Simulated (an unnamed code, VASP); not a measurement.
# One calculation of TePdO, two programs

```
Pd O Te
1.0
     3.58300    0.00000    0.00000
    -1.79150    3.10297    0.00000
     0.00000    0.00000   29.60273
Pd O Te
1 1 1
Direct
  0.00000 0.00000 0.31095
  0.33333 0.66667 0.33939
  0.66667 0.33333 0.26174
```

Alike in both runs: task single point; functional PBE; k mesh 6 × 6 × 1; occupations methfessel-paxton of order 1, width 0.2 eV; no spin polarisation.

```csv
,VASP,unnamed code
version,VASP 6.6.1,unnamed code
potentials or method,"VASP PAW PBE potentials, release 64 (Pd, O, Te)",plane waves
plane-wave cutoff (eV),520,420
valence electrons in the cell,22,40
```

The unnamed code gave:

```
rms of the force components (eV/Å) : 0.201
```

Task: Estimate VASP's values.

Result: rms of the force components (eV/Å): 0.189.

Atom by atom the forces differ by 0.013 eV/Å (rms over components). VASP's potentials hold 22 valence electrons a cell and the unnamed code's 40, so a difference there can come from the potentials and not from the codes.

Neither program's run includes spin-orbit coupling.

How long it took:

|  | VASP | unnamed code |
| --- | --- | --- |
| wall time | not given | 3.7 s |
| run on | 1 core | 4 threads |
| processor | AMD EPYC 7R13 (Zen 3) | Arm Neoverse N1 |
| launch command | `mpirun -np 1 vasp_std > vasp.out` | `dft run input.yaml --threads 4 --pin off --max-ram 4608MiB --backend cpu --events-out ev --progress --plain --runs-dir out` |

Each time is that of a single run on a shared host, so it is rough. A time includes anything else that the run computed. The unnamed code was a development build. These times show the scale of the cost.
